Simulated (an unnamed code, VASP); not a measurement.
# In2TeBr4 in VASP and in the unnamed code

```
In Te Br
1.0
     4.30392    2.48487    4.20461
    -4.30392    2.48487    4.20461
     0.00000   -4.96974    4.20461
In Te Br
2 1 4
Direct
  0.78352 0.78352 0.78352
  0.21648 0.21648 0.21648
  0.50000 0.50000 0.50000
  0.50000 0.50000 0.00000
  0.00000 0.50000 0.50000
  0.50000 0.00000 0.50000
  0.00000 0.00000 0.00000
```

Alike in both runs: functional PBE; k mesh 2 × 2 × 2; occupations gaussian, width 0.15 eV; no spin polarisation.

The unnamed code relaxed the structure, and its values are those at the end. VASP's run is a single point on that final structure, the one shown.

|  | VASP | unnamed code |
| --- | --- | --- |
| version | VASP 6.6.1 | unnamed code |
| potentials or method | VASP PAW PBE potentials, release 64 (In_d, Te, Br) | scalar-relativistic, plane waves, PAW |
| plane-wave cutoff (eV) | 500 | 420 |
| valence electrons in the cell | 60 | 70 |

The unnamed code gave:

```
gap on the k mesh at the Fermi level (eV) : none
pressure (GPa)                            : 0.3
rms of the force components (eV/Å)        : 0.007
```

Problem. What did VASP give for the same quantities?

Solution. gap on the k mesh at the Fermi level (eV): none; pressure (GPa): 0.2; rms of the force components (eV/Å): 0.006.

A gap of «none» marks a metal or a gap that the smearing closes. VASP's potentials hold 60 valence electrons a cell and the unnamed code's 70, so a difference there can come from the potentials and not from the codes.

The k mesh is coarse, so the values compare programs but aren't converged. Spin-orbit coupling is off throughout.

Run times:

- unnamed code: 161 s of wall time on 1 thread of an AMD EPYC (Zen 3), started by `dft run input.yaml --threads 1 --pin off --max-ram 2560MiB --backend cpu --events-out ev --progress --plain --runs-dir out`.

Each time is that of a single run on a host shared with other jobs, which can slow it. The unnamed code's time covers its whole relaxation, of 14 steps. The unnamed code was a development build. These times show the scale of the cost.
